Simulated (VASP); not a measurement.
# GaN in VASP: single point with PBEsol+D3(BJ)

Aim: the single point of GaN with PBEsol+D3(BJ).

Everything below comes from runs of VASP 6.6.1. Logs are shortened: lines on timing, memory, paths and dates and some standing lists are left out, and cuts for length are marked.

## (1) The cell of the first run

The cell holds a slab with vacuum, 2 atoms: a = 3.210 Å, b = 3.210 Å, c = 21.560 Å, α = 90.00°, β = 90.00°, γ = 120.00°.

## (2) Single point, PBEsol+D3(BJ)

Input file INCAR:

```
PREC     = Accurate       # precision mode
ENCUT    = 520            # plane-wave cutoff, eV
EDIFF    = 1E-6           # SCF threshold, eV
ISMEAR   = 0              # smearing method
SIGMA    = 0.04           # smearing width, eV
LREAL    = F              # projectors in reciprocal space
LASPH    = T              # aspherical terms in the spheres
NELM     = 120            # most SCF steps
ALGO     = Normal         # electronic algorithm
ISIF     = 2              # what is computed and relaxed
LWAVE    = F              # write WAVECAR
LCHARG   = T              # write CHGCAR
LDIPOL   = T            
IDIPOL   = 3            
DIPOL    = 0.5 0.5 0.660
GGA      = PS             # functional
IVDW     = 12             # dispersion correction
LELF     = T              # ELF
LVHAR    = T            
LVACPOTAV= T            
NBANDS   = 16             # bands
GGA_COMPAT= F            
NELMDL   = -8
```

Input file KPOINTS:

```
regular mesh
0
Gamma
  12 12 1
```

Input file POSCAR:

```
GaN
1.0
    3.2095680750      0.0000000000      0.0000000000
   -1.6047840375      2.7795674882      0.0000000000
    0.0000000000      0.0000000000     21.5600000000
Ga N
1 1
Direct
    0.3333333333      0.6666666667      0.6592105612
    0.6666666667      0.3333333333      0.6602272405
```

Potentials or basis: VASP PAW PBE potentials, release 64 (Ga_d, N).

Run with:

```bash
$ cat potpaw_PBE.64/Ga_d/POTCAR potpaw_PBE.64/N/POTCAR > POTCAR
$ mpirun -np 1 vasp_std > vasp.out
```

OUTCAR:

```text
PREC = Accurate
   ENCUT = 520
   EDIFF = 1E-6
   ISMEAR = 0
   LREAL = F
   LASPH = T
   NELM = 120
   ISIF = 2
   GGA = PS
   IVDW = 12
   NELMDL = -8
 IVDW          = 12

 ion  position               nearest neighbor table
   1  0.333  0.667  0.659-   2 1.85   2 1.85   2 1.85
   2  0.667  0.333  0.660-   1 1.85   1 1.85   1 1.85

  LATTYP: Found a hexagonal cell.
 ALAT       =     3.2095680750
 C/A-ratio  =     6.7174147724

  Lattice vectors:

 A1 = (   3.2095680750,   0.0000000000,   0.0000000000)
 A2 = (  -1.6047840375,   2.7795674882,   0.0000000000)
 A3 = (   0.0000000000,   0.0000000000,  21.5600000000)

Analysis of symmetry for initial positions (statically):
=====================================================================
 Subroutine PRICEL returns:
 Original cell was already a primitive cell.

 Routine SETGRP: Setting up the symmetry group for a
 hexagonal supercell.

 Subroutine GETGRP returns: Found  6 space group operations
 (whereof  6 operations were pure point group operations)
 out of a pool of 24 trial point group operations.

The static configuration has the point symmetry C_3v.

Analysis of symmetry for dynamics (positions and initial velocities):
=====================================================================
 Subroutine PRICEL returns:
 Original cell was already a primitive cell.

 Routine SETGRP: Setting up the symmetry group for a
 hexagonal supercell.

 Subroutine GETGRP returns: Found  6 space group operations
 (whereof  6 operations were pure point group operations)
 out of a pool of 24 trial point group operations.

The dynamic configuration has the point symmetry C_3v.

 Subroutine INISYM returns: Found  6 space group operations
 (whereof  6 operations are pure point group operations),
 and found     1 'primitive' translations

----------------------------------------------------------------------------------------

                                     Primitive cell

  volume of cell :     192.3413

  direct lattice vectors                    reciprocal lattice vectors
     3.209568075  0.000000000  0.000000000     0.311568403  0.179884101  0.000000000
    -1.604784037  2.779567488  0.000000000     0.000000000  0.359768203  0.000000000
     0.000000000  0.000000000 21.560000000     0.000000000  0.000000000  0.046382189

  length of vectors
     3.209568075  3.209568075 21.560000000     0.359768203  0.359768203  0.046382189

  position of ions in fractional coordinates (direct lattice)
     0.333333333  0.666666667  0.659210561
     0.666666667  0.333333333  0.660227240

  ion indices of the primitive-cell ions
   primitive index   ion index
                 1           1
                 2           2

----------------------------------------------------------------------------------------

 KPOINTS: regular mesh

Automatic generation of k-mesh.
 Grid dimensions read from file:
 generate k-points for:   12   12    1

 Generating k-lattice:

  Cartesian coordinates                     Fractional coordinates (reciprocal lattice)
     0.025964034  0.014990342  0.000000000     0.083333333  0.000000000  0.000000000
     0.000000000  0.029980684  0.000000000     0.000000000  0.083333333  0.000000000
     0.000000000  0.000000000  0.046382189     0.000000000  0.000000000  1.000000000

  Length of vectors
     0.029980684  0.029980684  0.046382189

  Shift w.r.t. Gamma in fractional coordinates (k-lattice)
     0.000000000  0.000000000  0.000000000

 Subroutine IBZKPT returns following result:
 ===========================================

 Found     19 irreducible k-points:

 Following reciprocal coordinates:
            Coordinates               Weight
  0.000000  0.000000  0.000000      1.000000
  0.083333  0.000000  0.000000      6.000000
  0.166667 -0.000000  0.000000      6.000000
  0.250000 -0.000000  0.000000      6.000000
  0.333333 -0.000000  0.000000      6.000000
  0.416667 -0.000000  0.000000      6.000000
[... 11 lines left out ...]
  0.333333  0.250000  0.000000     12.000000
  0.333333  0.333333  0.000000      2.000000
   k-points           NKPTS =     19   k-points in BZ     NKDIM =     19   number of bands    NBANDS=     16
   number of dos      NEDOS =    301   number of ions     NIONS =      2
   total plane-waves  NPLWV =  92160
   dimension x,y,z NGX =    24 NGY =   24 NGZ =  160
   dimension x,y,z NGXF=    48 NGYF=   48 NGZF=  320
   ions per type =               1   1
   NGX,Y,Z   is equivalent  to a cutoff of  12.43, 12.43, 12.34 a.u.
   NGXF,Y,Z  is equivalent  to a cutoff of  24.86, 24.86, 24.67 a.u.
 SYSTEM =  unknown system
   PREC   = accura    normal or accurate (medium, high low for compatibility)
   ISTART =      0    job   : 0-new  1-cont  2-samecut
   ICHARG =      2    charge: 1-file 2-atom 10-const
   ISPIN  =      1    spin polarized calculation?
   LNONCOLLINEAR =      F non collinear calculations
   LSORBIT =      F    spin-orbit coupling
   LASPH  =      T    aspherical Exc in radial PAW
   ENCUT  =  520.0 eV  38.22 Ry    6.18 a.u.   5.97  5.97 40.09*2*pi/ulx,y,z
   NELM   =    120;   NELMIN=  2; NELMDL= -8     # of ELM steps
   EDIFF  = 0.1E-05   stopping-criterion for ELM
   LREAL  =      F    real-space projection
   EDIFFG = 0.1E-04   stopping-criterion for IOM
   NSW    =      0    number of steps for IOM
   IBRION =     -1    ionic relax: 0-MD 1-quasi-New 2-CG
   NFREE  =      0    steps in history (QN), initial steepest desc. (CG)
   ISIF   =      2    stress and relaxation
   ISYM   =      2    0-nonsym 1-usesym 2-fastsym
   POTIM  = 0.5000    time-step for ionic-motion
   TEBEG  =    0.0;   TEEND  =   0.0 temperature during run
   PSTRESS=    0.0 pullay stress
   NELECT =      18.0000    total number of electrons
   NUPDOWN=      -1.0000    fix difference up-down
   EMIN   =  10.00;   EMAX   =-10.00  energy-range for DOS
   EFERMI =   0.00;   METHOD = LEGACY
   ISMEAR =     0;   SIGMA  =   0.04  broadening in eV -4-tet -1-fermi 0-gaus
   EFERMI_NEDOS =   21; number of points for ismear=-14 and -15
   IALGO  =     38    algorithm
   IMIX   =      4    mixing-type and parameters
     AMIX     =   0.40;   BMIX     =  1.00
     AMIX_MAG =   1.60;   BMIX_MAG =  1.00
  volume/ion in A,a.u.               =      96.17       648.99
  Fermi-wavevector in a.u.,A,eV,Ry     =   0.743261  1.404560  7.516365  0.552437
  Thomas-Fermi vector in A             =   1.838335
   LORBIT       =      0    0 simple, 1 ext, 2 COOP (PROOUT), +10 PAW based schemes
   GGA     = PS    functional components
   LHFCALC =     F    Hartree Fock is set to
   AEXX    =    0.0000 exact exchange contribution
   IVDW    =    12    specifies the selected vdW correction
   LEPSILON=     F    determine dielectric tensor
   LRPA    =     F    only Hartree local field effects (RPA)
 non-spin polarized calculation
 Gauss-broadening in eV      SIGMA  =   0.04
  energy-cutoff  :      520.00
  volume of cell :      192.34
 maximum number of plane-waves:      5232
 NGX is ok and might be reduce to    24
   NGX = 11   NGY = 11   NGZ = 81

 number of electron      17.9999999 magnetization

 dipolmoment           0.000000      0.000000      0.006307 electrons x Angstroem

 Free energy of the ion-electron system (eV)
  ---------------------------------------------------
  ext. energy  EPLUGINS =         0.00000000
  ---------------------------------------------------
  free energy    TOTEN  =       -12.24471568 eV

  energy without entropy =      -12.24471568  energy(sigma->0) =      -12.24471568

 E-fermi :  -4.0100     XC(G=0):  -2.0484

 val. band max:       -4.1809073206   @ k =   0.3333   0.3333   0.0000
 cond. band min:      -1.9961796159   @ k =   0.0000   0.0000   0.0000
 fundamental gap:      2.1847277047
 Fermi energy:        -4.0100316995

 k-point     1 :       0.0000    0.0000    0.0000
  band No.  band energies     occupation
      1     -19.4378      2.00000
      2     -17.5249      2.00000
      3     -17.5249      2.00000
      4     -17.2697      2.00000
      5     -17.2697      2.00000
      6     -16.5936      2.00000
[... 8 lines left out ...]
     15       2.9173      0.00000
     16       3.2507      0.00000

 k-point     2 :       0.0833    0.0000    0.0000
  band No.  band energies     occupation
      1     -19.3840      2.00000
      2     -17.5283      2.00000
      3     -17.5052      2.00000
      4     -17.2784      2.00000
      5     -17.2710      2.00000
      6     -16.5568      2.00000
[... 8 lines left out ...]
     15       3.0698      0.00000
     16       3.3178      0.00000

 k-point     3 :       0.1667   -0.0000    0.0000
  band No.  band energies     occupation
      1     -19.2410      2.00000
      2     -17.5309      2.00000
      3     -17.4504      2.00000
      4     -17.3017      2.00000
      5     -17.2744      2.00000
      6     -16.4405      2.00000
[... 8 lines left out ...]
     15       3.4906      0.00000
     16       3.5216      0.00000

 k-point     4 :       0.2500   -0.0000    0.0000
  band No.  band energies     occupation
      1     -19.0612      2.00000
      2     -17.5178      2.00000
      3     -17.3736      2.00000
      4     -17.3328      2.00000
      5     -17.2789      2.00000
      6     -16.2285      2.00000
[... 8 lines left out ...]
     15       3.8859      0.00000
     16       4.0125      0.00000

 k-point     5 :       0.3333   -0.0000    0.0000
  band No.  band energies     occupation
      1     -18.9082      2.00000
      2     -17.4856      2.00000
      3     -17.3630      2.00000
      4     -17.2963      2.00000
      5     -17.2814      2.00000
      6     -15.9150      2.00000
[... 8 lines left out ...]
     15       4.4924      0.00000
     16       4.5699      0.00000

 k-point     6 :       0.4167   -0.0000    0.0000
  band No.  band energies     occupation
      1     -18.8179      2.00000
      2     -17.4517      2.00000
      3     -17.3845      2.00000
      4     -17.2880      2.00000
      5     -17.2333      2.00000
      6     -15.5746      2.00000
[... 8 lines left out ...]
     15       5.2783      0.00000
     16       5.4753      0.00000
[... 172 lines left out ...]
 k-point    16 :       0.4167    0.1667    0.0000
  band No.  band energies     occupation
      1     -18.7435      2.00000
      2     -17.4716      2.00000
      3     -17.3844      2.00000
      4     -17.3048      2.00000
      5     -17.2158      2.00000
      6     -15.2441      2.00000
[... 8 lines left out ...]
     15       6.4318      0.00000
     16       6.5094      0.00000

 k-point    17 :       0.2500    0.2500    0.0000
  band No.  band energies     occupation
      1     -18.7618      2.00000
      2     -17.4999      2.00000
      3     -17.3736      2.00000
      4     -17.3079      2.00000
      5     -17.2317      2.00000
      6     -15.3985      2.00000
[... 8 lines left out ...]
     15       5.4250      0.00000
     16       5.5780      0.00000

 k-point    18 :       0.3333    0.2500    0.0000
  band No.  band energies     occupation
      1     -18.7163      2.00000
      2     -17.4903      2.00000
      3     -17.3773      2.00000
      4     -17.3164      2.00000
      5     -17.2197      2.00000
      6     -15.1442      2.00000
[... 8 lines left out ...]
     15       6.3509      0.00000
     16       6.4364      0.00000

 k-point    19 :       0.3333    0.3333    0.0000
  band No.  band energies     occupation
      1     -18.6967      2.00000
      2     -17.4930      2.00000
      3     -17.3747      2.00000
      4     -17.3235      2.00000
      5     -17.2194      2.00000
      6     -15.0394      2.00000
[... 8 lines left out ...]
     15       7.1270      0.00000
     16       7.4496      0.00000

------------------------ aborting loop because EDIFF is reached ----------------------------------------

 Edisp (eV)   -0.12842

 E8    (eV) :    -0.0838

  FORCE on cell =-STRESS in cart. coord.  units (eV):
  Direction    XX          YY          ZZ          XY          YZ          ZX
  --------------------------------------------------------------------------------------
  -------------------------------------------------------------------------------------
  Total      -1.17832    -1.17832    -0.01293    -0.00000    -0.00000     0.00000
  in kB      -9.81522    -9.81522    -0.10774    -0.00000    -0.00000     0.00000
  external pressure =       -6.58 kB  Pullay stress =        0.00 kB

 VOLUME and BASIS-vectors are now :
 -----------------------------------------------------------------------------
  energy-cutoff  :      520.00
  volume of cell :      192.34
      direct lattice vectors                 reciprocal lattice vectors
     3.209568075  0.000000000  0.000000000     0.311568403  0.179884101  0.000000000
    -1.604784037  2.779567488  0.000000000     0.000000000  0.359768203  0.000000000
     0.000000000  0.000000000 21.560000000     0.000000000  0.000000000  0.046382189

 POSITION                                       TOTAL-FORCE (eV/Angst)
 -----------------------------------------------------------------------------------
     -0.00000      1.85304     14.21258        -0.000000      0.000000      0.087095
      1.60478      0.92652     14.23450         0.000000     -0.000000     -0.087095
 -----------------------------------------------------------------------------------
    total drift:                                0.000006     -0.000003      0.000536

  FREE ENERGIE OF THE ION-ELECTRON SYSTEM (eV)
  ---------------------------------------------------
  free  energy   TOTEN  =       -12.3731364966 eV

  energy  without entropy=      -12.3731364966  energy(sigma->0) =      -12.37313650

 vacuum level on the upper side and lower side of the slab         1.282         1.154
```

It took 2.5 min on 1 thread of Intel Xeon 8481C, shared host; peak memory 0.3 GiB.

Results:

* Free energy: -12.3731 eV
* Largest force: 0.087 eV/Å
* Band gap on the k mesh: 2.18 eV (least direct gap 2.50 eV)
* Dispersion energy per atom: -0.064 eV

Forces on the atoms (eV/Å):
```
Ga   0.000  0.000  0.087
N    0.000  0.000 -0.087
```

Caveat: the PAW data sets were made with another functional, which shifts forces and pressure a little.
